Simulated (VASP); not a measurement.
# AgI (I-4m2) in VASP: a series of runs

AgI is run at these levels: LDA, PBEsol; tasks: single point, relaxation of cell and atoms.

All numbers are computed with VASP 6.6.1; they aren't measurements. Logs are shortened: lines on timing, memory, paths and dates and some standing lists are left out, and cuts for length are marked.

### Step 1. The cell of the first run

The typed cell holds 2 atoms: a = 4.490 Å, b = 4.490 Å, c = 4.490 Å, α = 120.02°, β = 120.02°, γ = 89.96°.

### Step 2. Single point, LDA

The input, INCAR:

```
SYSTEM = AgI
PREC = Accurate ; ENCUT = 500
EDIFF = 1E-6 ; ISMEAR = -1
SIGMA = 0.02 ; LREAL = .FALSE.
LASPH = .TRUE. ; NELM = 120
ALGO = Normal ; ISIF = 2
LWAVE = .FALSE. ; LCHARG = .FALSE.
GGA = CA ; NBANDS = 16
GGA_COMPAT = .FALSE.
```

The input, KPOINTS:

```
regular mesh
0
G
  8 8 8
  0 0 0
```

The input, POSCAR:

```
AgI
1.0
   -2.2440321112      2.2440321112      3.1756087164
    2.2440321112     -2.2440321112      3.1756087164
    2.2440321112      2.2440321112     -3.1756087164
Ag I
1 1
Direct
    0.2500000000      0.7500000000      0.5000000000
    0.0000000000      0.0000000000      0.0000000000
```

Potentials or basis: VASP PAW LDA potentials, release 64 (Ag, I).

Command:

```console
> cat potpaw_LDA.64/Ag/POTCAR potpaw_LDA.64/I/POTCAR > POTCAR
> mpirun -np 1 vasp_std > vasp.out
```

OUTCAR:

```text
SYSTEM = AgI
   PREC = Accurate
   ENCUT = 500
   EDIFF = 1E-6
   ISMEAR = -1
   LREAL = .FALSE.
   LASPH = .TRUE.
   NELM = 120
   ISIF = 2
   GGA = CA

 ion  position               nearest neighbor table
   1  0.250  0.750  0.500-   2 2.75   2 2.75   2 2.75   2 2.75
   2  0.000  0.000  0.000-   1 2.75   1 2.75   1 2.75   1 2.75

  LATTYP: Found a body centered tetragonal cell.
 ALAT       =     4.4880642224
 C/A-ratio  =     1.4151351492

  Lattice vectors:

 A1 = (  -2.2440321112,   2.2440321112,   3.1756087164)
 A2 = (   2.2440321112,  -2.2440321112,   3.1756087164)
 A3 = (   2.2440321112,   2.2440321112,  -3.1756087164)

Analysis of symmetry for initial positions (statically):
=====================================================================
 Subroutine PRICEL returns:
 Original cell was already a primitive cell.

 Routine SETGRP: Setting up the symmetry group for a
 body centered tetragonal supercell.

 Subroutine GETGRP returns: Found  8 space group operations
 (whereof  8 operations were pure point group operations)
 out of a pool of 16 trial point group operations.

The static configuration has the point symmetry D_2d.

Analysis of symmetry for dynamics (positions and initial velocities):
=====================================================================
 Subroutine PRICEL returns:
 Original cell was already a primitive cell.

 Routine SETGRP: Setting up the symmetry group for a
 body centered tetragonal supercell.

 Subroutine GETGRP returns: Found  8 space group operations
 (whereof  8 operations were pure point group operations)
 out of a pool of 16 trial point group operations.

The dynamic configuration has the point symmetry D_2d.

 Subroutine INISYM returns: Found  8 space group operations
 (whereof  8 operations are pure point group operations),
 and found     1 'primitive' translations

----------------------------------------------------------------------------------------

                                     Primitive cell

  volume of cell :      63.9654

  direct lattice vectors                    reciprocal lattice vectors
    -2.244032111  2.244032111  3.175608716     0.000000000  0.222813211  0.157450128
     2.244032111 -2.244032111  3.175608716     0.222813211  0.000000000  0.157450128
     2.244032111  2.244032111 -3.175608716     0.222813211  0.222813211  0.000000000

  length of vectors
     4.489526807  4.489526807  4.489526807     0.272830112  0.272830112  0.315105465

  position of ions in fractional coordinates (direct lattice)
     0.250000000  0.750000000  0.500000000
     0.000000000  0.000000000  0.000000000

  ion indices of the primitive-cell ions
   primitive index   ion index
                 1           1
                 2           2

----------------------------------------------------------------------------------------

 KPOINTS: regular mesh

Automatic generation of k-mesh.
 Grid dimensions read from file:
 generate k-points for:    8    8    8

 Generating k-lattice:

  Cartesian coordinates                     Fractional coordinates (reciprocal lattice)
     0.000000000  0.027851651  0.019681266     0.125000000  0.000000000  0.000000000
     0.027851651  0.000000000  0.019681266     0.000000000  0.125000000  0.000000000
     0.027851651  0.027851651  0.000000000     0.000000000  0.000000000  0.125000000

  Length of vectors
     0.034103764  0.034103764  0.039388183

  Shift w.r.t. Gamma in fractional coordinates (k-lattice)
     0.000000000  0.000000000  0.000000000

 Subroutine IBZKPT returns following result:
 ===========================================

 Found     59 irreducible k-points:

 Following reciprocal coordinates:
            Coordinates               Weight
  0.000000  0.000000  0.000000      1.000000
  0.125000  0.000000  0.000000      8.000000
  0.250000  0.000000  0.000000      8.000000
  0.375000 -0.000000  0.000000      8.000000
  0.500000  0.000000  0.000000      4.000000
  0.125000  0.125000  0.000000      8.000000
[... 16 lines left out ...]
  0.250000  0.125000  0.125000     16.000000
  0.375000  0.125000  0.125000      8.000000
 [... further k-points ...]
   k-points           NKPTS =     59   k-points in BZ     NKDIM =     59   number of bands    NBANDS=     16
   number of dos      NEDOS =    301   number of ions     NIONS =      2
   total plane-waves  NPLWV =  46656
   dimension x,y,z NGX =    36 NGY =   36 NGZ =   36
   dimension x,y,z NGXF=    72 NGYF=   72 NGZF=   72
   ions per type =               1   1
   NGX,Y,Z   is equivalent  to a cutoff of  13.33, 13.33, 13.33 a.u.
   NGXF,Y,Z  is equivalent  to a cutoff of  26.66, 26.66, 26.66 a.u.
 SYSTEM =  AgI
   PREC   = accura    normal or accurate (medium, high low for compatibility)
   ISTART =      0    job   : 0-new  1-cont  2-samecut
   ICHARG =      2    charge: 1-file 2-atom 10-const
   ISPIN  =      1    spin polarized calculation?
   LNONCOLLINEAR =      F non collinear calculations
   LSORBIT =      F    spin-orbit coupling
   LASPH  =      T    aspherical Exc in radial PAW
   ENCUT  =  500.0 eV  36.75 Ry    6.06 a.u.   8.19  8.19  8.19*2*pi/ulx,y,z
   NELM   =    120;   NELMIN=  2; NELMDL= -5     # of ELM steps
   EDIFF  = 0.1E-05   stopping-criterion for ELM
   LREAL  =      F    real-space projection
   EDIFFG = 0.1E-04   stopping-criterion for IOM
   NSW    =      0    number of steps for IOM
   IBRION =     -1    ionic relax: 0-MD 1-quasi-New 2-CG
   NFREE  =      0    steps in history (QN), initial steepest desc. (CG)
   ISIF   =      2    stress and relaxation
   ISYM   =      2    0-nonsym 1-usesym 2-fastsym
   POTIM  = 0.5000    time-step for ionic-motion
   TEBEG  =    0.0;   TEEND  =   0.0 temperature during run
   PSTRESS=    0.0 pullay stress
   NELECT =      18.0000    total number of electrons
   NUPDOWN=      -1.0000    fix difference up-down
   EMIN   =  10.00;   EMAX   =-10.00  energy-range for DOS
   EFERMI =   0.00;   METHOD = LEGACY
   ISMEAR =    -1;   SIGMA  =   0.02  broadening in eV -4-tet -1-fermi 0-gaus
   EFERMI_NEDOS =   21; number of points for ismear=-14 and -15
   IALGO  =     38    algorithm
   IMIX   =      4    mixing-type and parameters
     AMIX     =   0.40;   BMIX     =  1.00
     AMIX_MAG =   1.60;   BMIX_MAG =  1.00
  volume/ion in A,a.u.               =      31.98       215.83
  Fermi-wavevector in a.u.,A,eV,Ry     =   1.072796  2.027291 15.658837  1.150892
  Thomas-Fermi vector in A             =   2.208577
   LORBIT       =      0    0 simple, 1 ext, 2 COOP (PROOUT), +10 PAW based schemes
   GGA     = CA    functional components
   LHFCALC =     F    Hartree Fock is set to
   AEXX    =    0.0000 exact exchange contribution
   IVDW    =     0    specifies the selected vdW correction
   LEPSILON=     F    determine dielectric tensor
   LRPA    =     F    only Hartree local field effects (RPA)
 non-spin polarized calculation
  energy-cutoff  :      500.00
  volume of cell :       63.97
 maximum number of plane-waves:      1639
 NGX is ok and might be reduce to    36
   NGX = 17   NGY = 17   NGZ = 17

 number of electron      18.0000002 magnetization

 Free energy of the ion-electron system (eV)
  ---------------------------------------------------
  ext. energy  EPLUGINS =         0.00000000
  ---------------------------------------------------
  free energy    TOTEN  =        -6.12346534 eV

  energy without entropy =       -6.12346534  energy(sigma->0) =       -6.12346534

 E-fermi :   4.1636     XC(G=0):  -9.1603

 val. band max:        3.7120059255   @ k =   0.0000   0.0000   0.0000
 cond. band min:       4.8042105888   @ k =   0.0000   0.0000   0.0000
 fundamental gap:      1.0922046633
 Fermi energy:         4.1636039683

 k-point     1 :       0.0000    0.0000    0.0000
  band No.  band energies     occupation
      1      -9.5469      2.00000
      2      -0.9819      2.00000
      3      -0.9815      2.00000
      4      -0.9815      2.00000
      5       0.2679      2.00000
      6       0.2686      2.00000
[... 8 lines left out ...]
     15      13.8307      0.00000
     16      13.8388      0.00000

 k-point     2 :       0.1250    0.0000    0.0000
  band No.  band energies     occupation
      1      -9.4978      2.00000
      2      -1.0138      2.00000
      3      -0.9517      2.00000
      4      -0.9514      2.00000
      5       0.2630      2.00000
      6       0.2636      2.00000
[... 8 lines left out ...]
     15      13.1045      0.00000
     16      13.1099      0.00000

 k-point     3 :       0.2500    0.0000    0.0000
  band No.  band energies     occupation
      1      -9.3753      2.00000
      2      -1.0567      2.00000
      3      -0.8818      2.00000
      4      -0.8812      2.00000
      5       0.2628      2.00000
      6       0.2632      2.00000
[... 8 lines left out ...]
     15      12.8787      0.00000
     16      12.8807      0.00000

 k-point     4 :       0.3750   -0.0000    0.0000
  band No.  band energies     occupation
      1      -9.2467      2.00000
      2      -1.0189      2.00000
      3      -0.8179      2.00000
      4      -0.8170      2.00000
      5       0.2846      2.00000
      6       0.2847      2.00000
[... 8 lines left out ...]
     15      13.6365      0.00000
     16      13.6377      0.00000
[... 324 lines left out ...]
 k-point    22 :       0.1250    0.1250    0.1250
  band No.  band energies     occupation
      1      -9.2823      2.00000
      2      -1.1195      2.00000
      3      -0.7944      2.00000
      4      -0.7705      2.00000
      5       0.2135      2.00000
      6       0.3139      2.00000
[... 8 lines left out ...]
     15      14.1835      0.00000
     16      15.2640      0.00000

 k-point    23 :       0.2500    0.1250    0.1250
  band No.  band energies     occupation
      1      -9.1777      2.00000
      2      -1.0140      2.00000
      3      -0.7773      2.00000
      4      -0.6676      2.00000
      5       0.2520      2.00000
      6       0.3054      2.00000
[... 8 lines left out ...]
     15      14.5424      0.00000
     16      15.0649      0.00000

 k-point    24 :       0.3750    0.1250    0.1250
  band No.  band energies     occupation
      1      -9.1332      2.00000
      2      -0.8886      2.00000
      3      -0.8018      2.00000
      4      -0.6040      2.00000
      5       0.2228      2.00000
      6       0.3164      2.00000
[... 8 lines left out ...]
     15      14.2863      0.00000
     16      15.0634      0.00000

 [... further k-points ...]
[... 5 lines left out ...]
  --------------------------------------------------------------------------------------
  -------------------------------------------------------------------------------------
  Total        0.0041658      0.0041658      0.0021106      0.0000000     -0.0000000      0.0000000
  in kB        0.1043419      0.1043419      0.0528649      0.0000000     -0.0000000      0.0000000
  external PRESSURE =       0.0871829 kB  Pullay stress =       0.0000000 kB

 VOLUME and BASIS-vectors are now :
 -----------------------------------------------------------------------------
  energy-cutoff  :      500.00
  volume of cell :       63.97
      direct lattice vectors                 reciprocal lattice vectors
    -2.244032111  2.244032111  3.175608716     0.000000000  0.222813211  0.157450128
     2.244032111 -2.244032111  3.175608716     0.222813211  0.000000000  0.157450128
     2.244032111  2.244032111 -3.175608716     0.222813211  0.222813211  0.000000000

 POSITION                                       TOTAL-FORCE (eV/Angst)
 -----------------------------------------------------------------------------------
      2.24403      0.00000      1.58780         0.000000     -0.000000      0.000000
      0.00000      0.00000      0.00000        -0.000000      0.000000     -0.000000
 -----------------------------------------------------------------------------------
    total drift:                                0.000000     -0.000000      0.000000

  FREE ENERGIE OF THE ION-ELECTRON SYSTEM (eV)
  ---------------------------------------------------
  free  energy   TOTEN  =        -6.1234653370 eV

  energy  without entropy=       -6.1234653370  energy(sigma->0) =       -6.12346534
```

It took 95 s on 1 thread of Oxide Virtual Turin-like, shared host; peak memory 0.17 GiB.

What came out:

* Free energy: -6.1235 eV
* Pressure: 0.0 GPa
* Band gap on the k mesh: 1.09 eV

Levels at points of the mesh, in eV from the valence-band top:
| k point | band 5 | band 6 | band 7 | band 8 | band 9 | band 10 | band 11 | band 12 | band 13 | band 14 |
| --- | --- | --- | --- | --- | --- | --- | --- | --- | --- | --- |
| (0.00, 0.00, 0.00) | -3.44 | -3.44 | 0.00 | 0.00 | 0.00 | 1.09 | 5.51 | 5.51 | 5.51 | 8.70 |
| (0.50, 0.00, 0.00) | -3.41 | -3.41 | -3.27 | -0.84 | -0.84 | 2.53 | 6.03 | 6.03 | 7.07 | 9.00 |
| (0.50, 0.50, 0.00) | -3.34 | -3.31 | -2.93 | -2.05 | -2.05 | 3.23 | 3.67 | 8.51 | 9.72 | 9.72 |
| (0.50, 0.50, 0.50) | -3.34 | -3.31 | -2.93 | -2.05 | -2.05 | 3.23 | 3.67 | 8.50 | 9.72 | 9.72 |

Caveat: spin-orbit coupling is left out, which moves the levels of the heavy elements.

(Continued in part 2 of 2.)
